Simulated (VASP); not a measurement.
## Cu: single point with PBE

Cu:

```xyz
1
Lattice="0.0000 1.7964 1.7964 1.7964 0.0000 1.7964 1.7964 1.7964 0.0000" Properties=species:S:1:pos:R:3 pbc="T T T"
Cu    0.0000    0.0000    0.0000
```

```
Program                : VASP 6.6.1
Task                   : single point
Functional             : PBE
Potentials or basis    : VASP PAW PBE potentials, release 64 (Cu)
Cutoff                 : 600 eV
k mesh                 : 20 × 20 × 20
Occupations            : gaussian, width 0.1 eV
Spin                   : no spin polarisation
Dipole correction      : no
Further INCAR settings : ALGO = Normal; EDIFF = 1e-06; NBANDS = 12
```

| Property | Result |
| --- | --- |
| Pressure | 5.3 GPa |
| Band gap on the k mesh | zero (an odd number of electrons rules out a gap without spin polarisation) |

Levels at points of the mesh, in eV from the Fermi level:
```
           k point  band 4  band 5  band 6  band 7  band 8  band 9
(0.00, 0.00, 0.00)   -3.06   -2.21   -2.21   22.77   25.56   25.56
(0.50, 0.00, 0.00)   -1.63   -1.63   -1.03    3.88   21.25   22.39
(0.50, 0.50, 0.00)   -1.48   -1.48    1.51    7.27   13.25   13.25
```

Wall time 36 s on 1 thread of Intel(R) Xeon(R) Processor (Emerald Rapids), on a shared host, peak memory 0.16 GiB.

Caveat: the cell stands under pressure.
